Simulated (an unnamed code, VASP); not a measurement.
One calculation of Si, two programs

```xyz
8
Lattice="-3.3894 3.3894 3.0776 3.3894 -3.3894 3.0776 3.3894 3.3894 -3.0776" Properties=species:S:1:pos:R:3 pbc="T T T"
Si    0.6941    0.6941    0.6303
Si   -0.6941    2.6953    0.6303
Si    0.6941   -0.6941    2.4473
Si    2.6953    0.6941   -0.6303
Si    2.6953    2.6953    2.4473
Si    0.6941    4.0836   -0.6303
Si   -0.6941    0.6941    3.7079
Si    4.0836   -0.6941    0.6303
```

Alike in both runs: task single point; functional PBEsol; k mesh 10 × 10 × 10; occupations gaussian, width 0.15 eV; no spin polarisation.

|  | VASP | unnamed code |
| --- | --- | --- |
| version | VASP 6.6.1 | unnamed code |
| potentials or method | VASP PAW PBE potentials, release 64 (Si) | scalar-relativistic, plane waves, PAW |
| plane-wave cutoff (eV) | 520 | 420 |
| valence electrons in the cell | 32 | 32 |

```tsv
	VASP	unnamed code	unnamed code less VASP
gap on the k mesh at the Fermi level (eV)	none	none	-
pressure (GPa)	2.1	2.0	-0.13
traceless stress, the component that is largest in VASP (GPa)	8.67	8.67	+0.002
rms of the force components (eV/Å)	0.421	0.416	-0.0047
```

VASP's potentials were made for PBE, not for PBEsol, and the unnamed code warns of the same on its side. Atom by atom the forces differ by 0.007 eV/Å (rms over components). A gap of «none» marks a metal or a gap that the smearing closes. The functional is the same, so the differences come from potentials, cutoffs and numerics.

Run times:

- unnamed code: 2.8 s of wall time on 4 threads of an AMD EPYC 9R45 (Zen 5), started by `dft run input.yaml --threads 4 --pin off --max-ram 8192MiB --backend cpu --events-out ev --progress --plain --runs-dir out`.

Each time is that of a single run on a host shared with other jobs, which can slow it. A run may also have computed things that aren't shown. The unnamed code was a development build. These times show the scale of the cost.
